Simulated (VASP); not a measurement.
Here is a VASP 6.6.1 calculation.

INCAR

```
ALGO = Normal ; EDIFF = 1E-6
ENCUT = 600 ; GGA = PE
GGA_COMPAT = F ; ISIF = 2
ISMEAR = 0 ; LASPH = T
LCHARG = F ; LREAL = F
LWAVE = F ; NBANDS = 46
NELM = 120 ; PREC = Accurate
SIGMA = 0.1
```

File KPOINTS:

```
k-points
0
Gamma
  4 4 4
```

File POSCAR:

```
Ge4BC3
1.0
    4.6713811098      0.0000000000      0.0000000000
    0.0000000000      4.6713811098      0.0000000000
    0.0000000000      0.0000000000      4.6713811098
Ge B C
4 1 3
Direct
    0.7482660341      0.7482660341      0.2517339659
    0.7482660341      0.2517339659      0.7482660341
    0.2517339659      0.7482660341      0.7482660341
    0.2517339659      0.2517339659      0.2517339659
    0.0000000000      0.0000000000      0.0000000000
    0.5000000000      0.5000000000      0.0000000000
    0.5000000000      0.0000000000      0.5000000000
    0.0000000000      0.5000000000      0.5000000000
```

Potentials or basis: VASP PAW PBE potentials, release 64 (Ge_d, B, C).

Command:

```console
$ cat potpaw_PBE.64/Ge_d/POTCAR potpaw_PBE.64/B/POTCAR potpaw_PBE.64/C/POTCAR > POTCAR
$ mpirun -np 1 vasp_std > vasp.out
```

(1) Predict the largest force.

(2) Estimate the pressure.

(3) What does it give for the band gap on the k mesh?

Results:

(1) 0.007 eV/Å.

(2) 0.1 GPa.

(3) zero (an odd number of electrons rules out a gap without spin polarisation).

Caveat: an odd number of electrons without spin polarisation forces a metal; a magnetic or distorted state may lie lower.

Run time: the PBE single point behind this (8 atoms in its input) needed 85 s of wall time on one MPI rank of Intel Xeon (Emerald Rapids). The host was shared with other jobs.
